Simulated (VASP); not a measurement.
Here is a VASP 6.6.1 calculation.

Contents of INCAR:

```
ALGO     = Normal         # electronic algorithm
EDIFF    = 1E-8           # SCF threshold, eV
ENCUT    = 520            # plane-wave cutoff, eV
GGA      = PE             # functional
GGA_COMPAT= False        
ISIF     = 2              # what is computed and relaxed
ISMEAR   = -1             # smearing method
LASPH    = True           # aspherical terms in the spheres
LCHARG   = False          # write CHGCAR
LEFG     = True         
LREAL    = False          # projectors in reciprocal space
LWAVE    = False          # write WAVECAR
NBANDS   = 15             # bands
NELM     = 120            # most SCF steps
PREC     = Accurate       # precision mode
SIGMA    = 0.08           # smearing width, eV
```

The input KPOINTS:

```
k-points
0
Gamma
  12 12 12
```

POSCAR

```
YN
1.0
    0.0000000000      2.6654596220      2.6654596220
    2.6654596220      0.0000000000      2.6654596220
    2.6654596220      2.6654596220      0.0000000000
Y N
1 1
Direct
    0.0000000000      0.0000000000      0.0000000000
    0.2500000000      0.2500000000      0.2500000000
```

Potentials or basis: VASP PAW PBE potentials, release 64 (Y_sv, N).

Launch:

```bash
$ cat potpaw_PBE.64/Y_sv/POTCAR potpaw_PBE.64/N/POTCAR > POTCAR
$ mpirun -np 1 vasp_std > vasp.out
```

Q: Predict the band gap on the k mesh.

A: 1.97 eV, indirect (least direct gap 2.19 eV).

Q: Estimate the pressure.

A: -3.3 GPa.

Caveat: without QUAD_EFG the Cq values of the log hold for a quadrupole moment of 1 mb, not for the nuclei. A k mesh can miss the band edges.

The VASP run behind this (2 atoms in its input) took 38 s of wall time on one MPI rank of Intel Xeon Platinum 8488C (Sapphire Rapids). The host was shared, so the time is rough.
